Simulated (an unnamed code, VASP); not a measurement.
## In3GaN4 in VASP and in the unnamed code

```
CELL_PARAMETERS angstrom
3.44718 0.00000 0.00000
-1.72359 2.98534 0.00000
0.00000 0.00000 11.23594
ATOMIC_POSITIONS crystal
In 0.00000 0.00000 0.74935
In 0.33333 0.66667 0.00866
In 0.33333 0.66667 0.48983
Ga 0.00000 0.00000 0.24687
N 0.00000 0.00000 0.07510
N 0.00000 0.00000 0.55781
N 0.33333 0.66667 0.29607
N 0.33333 0.66667 0.81709
```

Alike in both runs: functional PBEsol; k mesh 12 × 12 × 4; occupations gaussian, width 0.1 eV; no spin polarisation.

The unnamed code relaxed the structure, and its values are those at the end. VASP's run is a single point on that final structure, the one shown.

|  | VASP | unnamed code |
| --- | --- | --- |
| version | VASP 6.6.1 | unnamed code |
| potentials or method | VASP PAW PBE potentials, release 64 (In_d, Ga_d, N) | scalar-relativistic, plane waves, PAW |
| plane-wave cutoff (eV) | 600 | 520 |
| valence electrons in the cell | 72 | 72 |

The unnamed code gave:

```
gap on the k mesh at the Fermi level (eV) : none
pressure (GPa)                            : 0.0
rms of the force components (eV/Å)        : 0.001
```

**Question.** What did VASP give for the same quantities?

**Answer.** gap on the k mesh at the Fermi level (eV): none; pressure (GPa): 0.0; rms of the force components (eV/Å): 0.008.

VASP's potentials were made for PBE, not for PBEsol, and the unnamed code warns of the same on its side. A gap of «none» marks a metal or a gap that the smearing closes. With one functional, cell and mesh, what is left measures potentials, basis and numerics.

How long it took:

|  | VASP | unnamed code |
| --- | --- | --- |
| wall time | not given | 139 s |
| run on | 1 core | 4 threads |
| processor | virtual AMD Turin | Arm Neoverse N1 |
| launch command | `mpirun -np 1 vasp_std > vasp.out` | `dft run input.yaml --threads 4 --pin off --max-ram 8192MiB --backend cpu --events-out ev --progress --plain --runs-dir out` |

Each run was timed once on a host shared with other jobs, which can slow it. The unnamed code's time covers its whole relaxation, of 6 steps. The unnamed code was a development build. These times show the scale of the cost.
